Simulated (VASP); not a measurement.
# Si16C16F (a cell with a defect) in VASP: single point with PBE

Aim: the single point of Si16C16F (a cell with a defect) with PBE.

Everything below comes from runs of VASP 6.6.1. Logs are shortened: lines on timing, memory, paths and dates and some standing lists are left out, and cuts for length are marked.

**1. The cell of the first run**

The cell holds a defect, 33 atoms: a = 6.188 Å, b = 6.188 Å, c = 10.129 Å, α = 90.00°, β = 90.00°, γ = 120.00°.

**2. Single point, PBE**

The input, INCAR:

```
SYSTEM = Si16C16F
ALGO     = Normal         ! electronic algorithm
EDIFF    = 1E-6           ! SCF threshold, eV
ENCUT    = 520            ! plane-wave cutoff, eV
GGA      = PE             ! functional
GGA_COMPAT= .False.      
ISIF     = 2              ! what is computed and relaxed
ISMEAR   = -1             ! smearing method
LASPH    = .True.         ! aspherical terms in the spheres
LCHARG   = .False.        ! write CHGCAR
LREAL    = Auto         
LWAVE    = .False.        ! write WAVECAR
NBANDS   = 90             ! bands
NELECT   = 136.0        
NELM     = 120            ! most SCF steps
PREC     = Accurate       ! precision mode
SIGMA    = 0.01           ! smearing width, eV
```

The input, KPOINTS:

```
k-points
0
Gamma
  1 1 1
  0 0 0
```

The input, POSCAR:

```
Si16C16F
1.0
    6.1879230300      0.0000000600      0.0000000000
   -3.0939615600      5.3588985100      0.0000000000
    0.0000000000      0.0000000000     10.1287833600
Si C F
16 16 1
Direct
    0.3342022566      0.1648801481      0.9438302371
    0.1697566819      0.3351897757      0.4384363691
    0.0035294110      0.0023321956      0.6786015413
    0.0065228373     -0.0030039756      0.1972293146
    0.3318572372      0.6687064466      0.9376566427
    0.1673187483      0.8312613090      0.4305055055
    0.0058450841      0.5099581555      0.6793851498
    0.0001054752      0.4966069044      0.1907934972
    0.8288707864      0.1517244540      0.9857109828
    0.6689634779      0.3345582971      0.4387445996
    0.4965325050      0.0023930235      0.6789988250
    0.4944360212     -0.0028972427      0.1959596656
    0.8418513409      0.6690122873      0.9377928881
    0.6672176379      0.8322790498      0.4393763636
    0.5018364364      0.5013657125      0.6931432681
    0.5031174569      0.5029998170      0.1880958386
    0.3310693555      0.1656541878      0.7547554063
    0.1717054339      0.3343483715      0.2502859337
    0.0064469940     -0.0034594797      0.4915153995
    0.0152926087     -0.0037526370      0.0180544882
    0.3319198651      0.6699658472      0.7486947574
    0.1650889418      0.8260253449      0.2487586031
    0.0064336243      0.5082425044      0.4905488471
   -0.0013984271      0.4922752307      0.0003135618
    0.8373297302      0.1801441001      0.6776651011
    0.6658463050      0.3343657203      0.2500348670
    0.4920385056     -0.0039168552      0.4915750316
    0.4871720478     -0.0037811929      0.0154258408
    0.8406899383      0.6688876348      0.7481974617
    0.6686107789      0.8341587271      0.2518345895
    0.5016670581      0.4994403169      0.5039189623
    0.5051061958      0.5058095362     -0.0034128482
   -0.2574685108     -0.0353266598      0.8536938438
```

Potentials or basis: VASP PAW PBE potentials, release 64 (Si, C, F).

Started as:

```console
cat potpaw_PBE.64/Si/POTCAR potpaw_PBE.64/C/POTCAR potpaw_PBE.64/F/POTCAR > POTCAR
mpirun -np 1 vasp_gam > vasp.out
```

OUTCAR:

```text
SYSTEM = Si16C16F
   EDIFF = 1E-6
   ENCUT = 520
   GGA = PE
   ISIF = 2
   ISMEAR = -1
   LASPH = .True.
   LREAL = Auto
   NELECT = 136.0
   NELM = 120
   PREC = Accurate

 ion  position               nearest neighbor table
   1  0.334  0.165  0.944-  20 1.87  28 1.87  32 1.90  17 1.92  13 3.06   5 3.06  16 3.07  12 3.10
                             4 3.11  15 3.11   9 3.12   5 3.13  13 3.13   9 3.13
   2  0.170  0.335  0.438-  23 1.88  19 1.89  31 1.90  18 1.91   3 3.02   7 3.04   4 3.04   8 3.07
                            14 3.08   6 3.08  10 3.09  10 3.10  16 3.10  14 3.11   6 3.11  15 3.13
   3  0.004  0.002  0.679-  25 1.84  19 1.90  17 1.92  29 1.92  33 2.33   2 3.02  14 3.02  11 3.05
                             7 3.05   6 3.09  15 3.09  15 3.11   7 3.13  11 3.14
   4  0.007  0.997  0.197-  20 1.82  22 1.84  18 1.89  30 1.89   9 2.79   6 2.94  12 3.02   2 3.04
                            14 3.05   8 3.08  16 3.09  16 3.10   1 3.11   8 3.11
   5  0.332  0.669  0.938-  24 1.90  32 1.90  21 1.91  28 1.92  33 2.43  13 3.03   1 3.06  15 3.07
                             9 3.07  16 3.11   8 3.12   1 3.13   7 3.15
   6  0.167  0.831  0.431-  23 1.83  22 1.84  27 1.85  19 1.85   4 2.94  12 2.95   8 3.02   7 3.05
                            11 3.07   2 3.08  10 3.08   3 3.09  14 3.09  14 3.10  10 3.11   2 3.11
   7  0.006  0.510  0.679-  25 1.77  29 1.87  21 1.88  23 1.91  10 3.03   2 3.04  11 3.04   6 3.05
                             3 3.05  15 3.10  15 3.10   3 3.13  13 3.14   5 3.15  11 3.15
   8  0.000  0.497  0.191-  22 1.86  18 1.89  26 1.89  24 1.93   9 2.78   6 3.02   2 3.07  10 3.08
                             4 3.08  12 3.08  16 3.09  16 3.10  12 3.11   4 3.11  13 3.12   5 3.12
   9  0.829  0.152  0.986-  33 1.67  24 1.83  28 1.86  20 1.86   8 2.78  12 2.78   4 2.79  13 3.07
                             5 3.07   1 3.12   1 3.13
  10  0.669  0.335  0.439-  23 1.88  27 1.89  31 1.90  26 1.91  11 3.02   7 3.03  12 3.05   8 3.08
                             6 3.08  14 3.09   2 3.09   2 3.10  14 3.10  16 3.11   6 3.11  15 3.14
  11  0.497  0.002  0.679-  25 1.83  27 1.90  21 1.92  17 1.92  33 2.42  10 3.02  14 3.04   7 3.04
                             3 3.05   6 3.07  15 3.07  15 3.12   3 3.14   7 3.15
  12  0.494  0.997  0.196-  28 1.83  22 1.84  26 1.89  30 1.89   9 2.78   6 2.95   4 3.02  10 3.05
                            14 3.06   8 3.08  16 3.09   1 3.10  16 3.10   8 3.11
  13  0.842  0.669  0.938-  24 1.90  32 1.90  29 1.92  20 1.93  33 2.36   5 3.03   1 3.06   9 3.07
                            15 3.08   8 3.12  16 3.12   1 3.13   7 3.14
  14  0.667  0.832  0.439-  27 1.89  19 1.89  30 1.90  31 1.90   3 3.02  11 3.04   4 3.05  12 3.06
                             2 3.08  10 3.09   6 3.09  16 3.10   6 3.10  10 3.10   2 3.11  15 3.12
  15  0.502  0.501  0.693-  21 1.90  29 1.90  17 1.90  31 1.92   5 3.07  11 3.07  13 3.08   3 3.09
                             7 3.10   7 3.10   3 3.11   1 3.11  11 3.12  14 3.12   2 3.13  10 3.14
  16  0.503  0.503  0.188-  26 1.88  18 1.88  30 1.89  32 1.94   1 3.07  12 3.09   4 3.09   8 3.09
                             8 3.10  14 3.10   2 3.10   4 3.10  12 3.10  10 3.11   5 3.11  13 3.12
  17  0.331  0.166  0.755-  15 1.90   1 1.92   3 1.92  11 1.92
  18  0.172  0.334  0.250-  16 1.88   4 1.89   8 1.89   2 1.91
  19  0.006  0.997  0.492-   6 1.85   2 1.89  14 1.89   3 1.90
  20  0.015  0.996  0.018-   4 1.82   9 1.86   1 1.87  13 1.93
  21  0.332  0.670  0.749-   7 1.88  15 1.90   5 1.91  11 1.92
  22  0.165  0.826  0.249-   6 1.84   4 1.84  12 1.84   8 1.86
  23  0.006  0.508  0.491-   6 1.83   2 1.88  10 1.88   7 1.91
  24  0.999  0.492  0.000-   9 1.83   5 1.90  13 1.90   8 1.93
  25  0.837  0.180  0.678-   7 1.77  11 1.83   3 1.84
  26  0.666  0.334  0.250-  16 1.88  12 1.89   8 1.89  10 1.91
  27  0.492  0.996  0.492-   6 1.85  10 1.89  14 1.89  11 1.90
  28  0.487  0.996  0.015-  12 1.83   9 1.86   1 1.87   5 1.92
  29  0.841  0.669  0.748-   7 1.87  15 1.90  13 1.92   3 1.92
  30  0.669  0.834  0.252-  16 1.89  12 1.89   4 1.89  14 1.90
  31  0.502  0.499  0.504-   2 1.90  10 1.90  14 1.90  15 1.92
  32  0.505  0.506  0.997-   5 1.90  13 1.90   1 1.90  16 1.94
  33  0.743  0.965  0.854-   9 1.67   3 2.33  13 2.36  11 2.42   5 2.43

  LATTYP: Found a hexagonal cell.
 ALAT       =     6.1879230300
 C/A-ratio  =     1.6368631786

  Lattice vectors:

 A1 = (   6.1879230300,   0.0000000600,   0.0000000000)
 A2 = (  -3.0939615600,   5.3588985100,   0.0000000000)
 A3 = (   0.0000000000,   0.0000000000,  10.1287833600)

Analysis of symmetry for initial positions (statically):
=====================================================================
 Subroutine PRICEL returns:
 Original cell was already a primitive cell.

 Routine SETGRP: Setting up the symmetry group for a
 hexagonal supercell.

 Subroutine GETGRP returns: Found  1 space group operations
 (whereof  1 operations were pure point group operations)
 out of a pool of 24 trial point group operations.

The static configuration has the point symmetry C_1 .

Analysis of symmetry for dynamics (positions and initial velocities):
=====================================================================
 Subroutine PRICEL returns:
 Original cell was already a primitive cell.

 Routine SETGRP: Setting up the symmetry group for a
 hexagonal supercell.

[... 96 lines left out ...]

 KPOINTS: k-points

Automatic generation of k-mesh.
 Grid dimensions read from file:
 generate k-points for:    1    1    1

 Generating k-lattice:

  Cartesian coordinates                     Fractional coordinates (reciprocal lattice)
     0.161605112  0.093302757  0.000000000     1.000000000  0.000000000  0.000000000
    -0.000000002  0.186605511  0.000000000     0.000000000  1.000000000  0.000000000
     0.000000000  0.000000000  0.098728541     0.000000000  0.000000000  1.000000000

  Length of vectors
     0.186605511  0.186605511  0.098728541

  Shift w.r.t. Gamma in fractional coordinates (k-lattice)
     0.000000000  0.000000000  0.000000000

 Subroutine IBZKPT returns following result:
 ===========================================

 Found      1 irreducible k-points:

 Following reciprocal coordinates:
            Coordinates               Weight
  0.000000  0.000000  0.000000      1.000000
   k-points           NKPTS =      1   k-points in BZ     NKDIM =      1   number of bands    NBANDS=     90
   number of dos      NEDOS =    301   number of ions     NIONS =     33
   total plane-waves  NPLWV = 184320
   dimension x,y,z NGX =    48 NGY =   48 NGZ =   80
   dimension x,y,z NGXF=    96 NGYF=   96 NGZF=  160
   ions per type =              16  16   1
   NGX,Y,Z   is equivalent  to a cutoff of  12.90, 12.90, 13.13 a.u.
   NGXF,Y,Z  is equivalent  to a cutoff of  25.79, 25.79, 26.26 a.u.
 SYSTEM =  Si16C16F
   PREC   = accura    normal or accurate (medium, high low for compatibility)
   ISTART =      0    job   : 0-new  1-cont  2-samecut
   ICHARG =      2    charge: 1-file 2-atom 10-const
   ISPIN  =      1    spin polarized calculation?
   LNONCOLLINEAR =      F non collinear calculations
   LSORBIT =      F    spin-orbit coupling
   LASPH  =      T    aspherical Exc in radial PAW
   ENCUT  =  520.0 eV  38.22 Ry    6.18 a.u.  11.51 11.51 18.83*2*pi/ulx,y,z
   NELM   =    120;   NELMIN=  2; NELMDL= -5     # of ELM steps
   EDIFF  = 0.1E-05   stopping-criterion for ELM
   LREAL  =      T    real-space projection
   EDIFFG = 0.1E-04   stopping-criterion for IOM
   NSW    =      0    number of steps for IOM
   IBRION =     -1    ionic relax: 0-MD 1-quasi-New 2-CG
   NFREE  =      0    steps in history (QN), initial steepest desc. (CG)
   ISIF   =      2    stress and relaxation
   ISYM   =      2    0-nonsym 1-usesym 2-fastsym
   POTIM  = 0.5000    time-step for ionic-motion
   TEBEG  =    0.0;   TEEND  =   0.0 temperature during run
   PSTRESS=    0.0 pullay stress
   NELECT =     136.0000    total number of electrons
   NUPDOWN=      -1.0000    fix difference up-down
   EMIN   =  10.00;   EMAX   =-10.00  energy-range for DOS
   EFERMI =   0.00;   METHOD = LEGACY
   ISMEAR =    -1;   SIGMA  =   0.01  broadening in eV -4-tet -1-fermi 0-gaus
   EFERMI_NEDOS =   21; number of points for ismear=-14 and -15
   IALGO  =     38    algorithm
   IMIX   =      4    mixing-type and parameters
     AMIX     =   0.40;   BMIX     =  1.00
     AMIX_MAG =   1.60;   BMIX_MAG =  1.00
  volume/ion in A,a.u.               =      10.18        68.68
  Fermi-wavevector in a.u.,A,eV,Ry     =   1.211142  2.288727 19.957924  1.466866
  Thomas-Fermi vector in A             =   2.346667
   LORBIT       =      0    0 simple, 1 ext, 2 COOP (PROOUT), +10 PAW based schemes
   GGA     = PE    functional components
   LHFCALC =     F    Hartree Fock is set to
   AEXX    =    0.0000 exact exchange contribution
   IVDW    =     0    specifies the selected vdW correction
   LEPSILON=     F    determine dielectric tensor
   LRPA    =     F    only Hartree local field effects (RPA)
 non-spin polarized calculation
  energy-cutoff  :      520.00
  volume of cell :      335.88
 maximum number of plane-waves:      4519
 NGX is ok and might be reduce to    48

 number of electron     136.0000002 magnetization

 Free energy of the ion-electron system (eV)
  ---------------------------------------------------
  ext. energy  EPLUGINS =         0.00000000
  ---------------------------------------------------
  free energy    TOTEN  =      -212.06043755 eV

  energy without entropy =     -212.06043755  energy(sigma->0) =     -212.06043755

 E-fermi :   9.6517     XC(G=0): -11.3773

 val. band max:        9.4137698707   @ k =   0.0000   0.0000   0.0000
 cond. band min:       9.8953427968   @ k =   0.0000   0.0000   0.0000
 fundamental gap:      0.4815729261
 Fermi energy:         9.6516833854

 k-point     1 :       0.0000    0.0000    0.0000
  band No.  band energies     occupation
      1     -17.5251      2.00000
      2      -7.1576      2.00000
      3      -6.2058      2.00000
      4      -5.6207      2.00000
      5      -3.9156      2.00000
      6      -3.8227      2.00000
[... 72 lines left out ...]
     79      12.8964      0.00000
     80      12.9413      0.00000
 [bands above 80 left out]

------------------------ aborting loop because EDIFF is reached ----------------------------------------

  FORCE on cell =-STRESS in cart. coord.  units (eV):
  Direction    XX          YY          ZZ          XY          YZ          ZX
  --------------------------------------------------------------------------------------
  -------------------------------------------------------------------------------------
  Total       36.2157086     35.6796675     28.6070216     -0.1590508     -2.8313064      0.4222424
  in kB      172.7546912    170.1976901    136.4600438     -0.7586977    -13.5057819      2.0141633
  external PRESSURE =     159.8041417 kB  Pullay stress =       0.0000000 kB

 VOLUME and BASIS-vectors are now :
 -----------------------------------------------------------------------------
  energy-cutoff  :      520.00
  volume of cell :      335.88
      direct lattice vectors                 reciprocal lattice vectors
     6.187923030  0.000000060  0.000000000     0.161605112  0.093302757  0.000000000
    -3.093961560  5.358898510  0.000000000    -0.000000002  0.186605511  0.000000000
     0.000000000  0.000000000 10.128783360     0.000000000  0.000000000  0.098728541

 POSITION                                       TOTAL-FORCE (eV/Angst)
 -----------------------------------------------------------------------------------
      1.55789      0.88358      9.55985         0.002486      0.010835      0.011257
      0.01338      1.79625      4.44083         0.010256      0.009780      0.005391
      0.01462      0.01250      6.87341        -0.001470      0.004895      0.013700
     -3.04430      5.34280      1.99769         0.002999      0.007237     -0.008160
     -0.01544      3.58353      9.49732        -0.004034      0.011158      0.006157
     -1.53654      4.45465      4.36050        -0.004521      0.005153      0.002138
[... 25 lines left out ...]
      1.56060      2.71058     10.09422         0.005990      0.006813      0.006644
      1.61007      5.16959      8.64688        -0.093938     -0.268754     -0.110327
 -----------------------------------------------------------------------------------
    total drift:                               -0.029850     -0.016459     -0.018021

  FREE ENERGIE OF THE ION-ELECTRON SYSTEM (eV)
  ---------------------------------------------------
  free  energy   TOTEN  =      -212.0604375506 eV

  energy  without entropy=     -212.0604375505  energy(sigma->0) =     -212.06043755
```

Run time: 93 s. Hardware: 1 thread of Intel Xeon 8481C, shared host; peak memory 0.4 GiB.

Results:

```yaml
Free_energy: -212.0604 eV
Largest_force: 0.305 eV/Å
```

Forces in eV/Å, atoms in the order of the input:
```
Si   0.002  0.011  0.011
Si   0.010  0.010  0.005
Si  -0.001  0.005  0.014
Si   0.003  0.007 -0.008
Si  -0.004  0.011  0.006
Si  -0.005  0.005  0.002
Si   0.011  0.000  0.014
Si   0.003 -0.011 -0.008
Si  -0.024  0.083  0.104
Si  -0.005  0.011  0.013
Si   0.023  0.011  0.002
Si  -0.002  0.009  0.009
Si   0.010  0.004 -0.004
Si   0.003  0.002  0.009
Si   0.010  0.012  0.007
Si   0.004  0.008  0.013
C    0.008  0.001  0.002
C   -0.005  0.001 -0.007
C   -0.001  0.004 -0.003
C    0.003  0.014 -0.018
C    0.006  0.010 -0.009
C   -0.008  0.023  0.018
C    0.002 -0.003 -0.008
C    0.004 -0.002 -0.025
C    0.025  0.015  0.008
C    0.014 -0.008 -0.004
C   -0.001  0.007  0.003
C   -0.013  0.007  0.001
C    0.018 -0.003 -0.016
C   -0.001  0.014 -0.009
C   -0.002  0.002 -0.019
C    0.006  0.007  0.007
F   -0.094 -0.269 -0.110
```

Levels at points of the mesh, in eV from the Fermi level:
```
           k point  band 65  band 66  band 67  band 68  band 69  band 70  band 71  band 72
(0.00, 0.00, 0.00)    -1.70    -1.35    -1.34    -0.24     0.24     0.66     0.89     0.96
```

Caveat: the k points lie up to 1.17 Å⁻¹ apart, too coarse for converged energies, forces and pressures; the cell carries a net charge on a neutralising background, which shifts energy and pressure; the cell is charged against a uniform background, so pressure and absolute levels hang on convention.
